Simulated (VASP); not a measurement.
Write the native input for VASP 6.6.1 that does the following.

```yaml
Task: single point
Functional: PBE
Potentials_or_basis: VASP PAW PBE potentials, release 64 (Hf_pv, C)
Cutoff: 600 eV
k_mesh: 4 × 4 × 4
Occupations: gaussian, width 0.2 eV
Spin: no spin polarisation
Dipole_correction: no
Further_INCAR_settings: ALGO = Normal; EDIFF = 1e-06; NBANDS = 27
```

The structure of Hf3C2 lies in POSCAR:

```
Hf3C2
1.0
    2.8575964833      1.6498340989      2.9445167738
   -2.8575964833      1.6498340989      2.9445167738
    0.0000000000     -3.2996681977      2.9445167738
Hf C
3 2
Direct
    0.5000000000      0.5000000000      0.0000000000
    0.0000000000      0.5000000000      0.5000000000
    0.5000000000      0.0000000000      0.5000000000
    0.0000000000      0.0000000000      0.0000000000
    0.5000000000      0.5000000000      0.5000000000
```

The cell was generated, and may not be a known phase.

The input as run:

INCAR

```
SYSTEM = Hf3C2
PREC     = Accurate       ! precision mode
ENCUT    = 600            ! plane-wave cutoff, eV
EDIFF    = 1E-6           ! SCF threshold, eV
ISMEAR   = 0              ! smearing method
SIGMA    = 0.2            ! smearing width, eV
LREAL    = .FALSE.        ! projectors in reciprocal space
LASPH    = .TRUE.         ! aspherical terms in the spheres
NELM     = 120            ! most SCF steps
ALGO     = Normal         ! electronic algorithm
ISIF     = 2              ! what is computed and relaxed
LWAVE    = .FALSE.        ! write WAVECAR
LCHARG   = .FALSE.        ! write CHGCAR
GGA      = PE             ! functional
NBANDS   = 27             ! bands
GGA_COMPAT= .FALSE.
```

KPOINTS

```
regular mesh
0
G
  4 4 4
  0 0 0
```

Potentials or basis: VASP PAW PBE potentials, release 64 (Hf_pv, C).

Command:

```console
$ cat potpaw_PBE.64/Hf_pv/POTCAR potpaw_PBE.64/C/POTCAR > POTCAR
$ mpirun -np 1 vasp_std > vasp.out
```

It gave:

| Item | Value |
| --- | --- |
| Pressure | -0.2 GPa |
| Band gap on the k mesh | zero (bands 19 and 20 overlap by 1.57 eV) |

Caveat: the k points lie up to 0.36 Å⁻¹ apart, too coarse for converged energies and pressures of a metal; spin-orbit coupling is left out, which moves the levels of the heavy elements.

Run time: 33 s on 1 thread of Intel(R) Xeon(R) Processor (Emerald Rapids), with other jobs on the host, peak memory 0.21 GiB.
